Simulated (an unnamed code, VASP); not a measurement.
**One calculation of Bi, two programs**

INCAR

```
SYSTEM = Bi
PREC = Accurate ; ENCUT = 600
EDIFF = 1E-6 ; ISMEAR = 0
SIGMA = 0.1 ; LREAL = .FALSE.
LASPH = .TRUE. ; NELM = 80
ALGO = Normal ; ISIF = 3
LWAVE = .FALSE. ; LCHARG = .FALSE.
GGA = PE ; IBRION = 2
NSW = 90 ; EDIFFG = -0.04
```

File KPOINTS:

```
regular mesh
0
G
  3 3 4
  0 0 0
```

The input POSCAR:

```
Bi
1.0
    5.9669200500      0.0000000000      0.0000000000
   -2.9834600300      5.1675043500      0.0000000000
    0.0000000000      0.0000000000      3.9833359300
Bi
2
Direct
    0.3333333300      0.6666666700      0.5579998900
    0.6666666700      0.3333333300      0.4420001100
```

Input for the unnamed code:

```yaml
crystal:
  lattice:
    - [5.96692005, 0.0, 0.0]
    - [-2.98346003, 5.16750435, 0.0]
    - [0.0, 0.0, 3.98333593]
  atoms:
    - { symbol: Bi, position: [0.33333333, 0.66666667, 0.55799989] }
    - { symbol: Bi, position: [0.66666667, 0.33333333, 0.44200011] }
basis:
  ecutwfc: 420
kpoints:
  mp_grid: { grid: [3, 3, 4] }
hamiltonian:
  xc: pbe
scf:
  occupations: { method: gaussian, width: 0.1 }
  lower_state_search: "off"
output:
  forces: true
  stress: true
  eigenvalues: true
relax:
  adjacent_minimum: "off"
  f_tol: 0.04
  max_steps: 70
  cell: { stress_tol: 0.4 }
```

Alike in both runs: task relaxation of cell and atoms; functional PBE; k mesh 3 × 3 × 4; occupations gaussian, width 0.1 eV; no spin polarisation.

|  | VASP | unnamed code |
| --- | --- | --- |
| version | VASP 6.6.1 | unnamed code |
| potentials or method | VASP PAW PBE potentials, release 64 (Bi_d), cutoff 600 eV | scalar-relativistic, plane waves, PAW |
| valence electrons in the cell | 30 | 30 |

The unnamed code gave:

| Property | Result |
| --- | --- |
| gap on the k mesh at the Fermi level, each at its own relaxed structure (eV) | none |
| relaxed volume (Å³/atom) | 42.91 |
| relaxed cell length with the largest relative difference (Å) | 5.319 |

Q: Which values does VASP return?

A: gap on the k mesh at the Fermi level, each at its own relaxed structure (eV): none; relaxed volume (Å³/atom): 43.07; relaxed cell length with the largest relative difference (Å): 5.333.

A gap of «none» marks a metal or a gap that the smearing closes.

The k mesh is coarse, so the values compare programs but aren't converged. Spin-orbit coupling is off throughout. Noted on VASP's run: the volume moved by over 15 %.

Time and hardware:

|  | unnamed code | VASP |
| --- | --- | --- |
| wall time | 11 s | not given |
| run on | 1 thread | 1 core |
| processor | Arm Neoverse V2 | Intel Xeon 6975P-C (Granite Rapids) |
| launch command | `dft run input.yaml --threads 1 --pin off --max-ram 2560MiB --backend cpu --events-out ev --progress --plain --runs-dir out` | `mpirun -np 1 vasp_std > vasp.out` |

Each time is that of a single run on a host shared with other jobs, which can slow it. The unnamed code's time covers its whole relaxation, of 7 steps. The unnamed code was a development build.
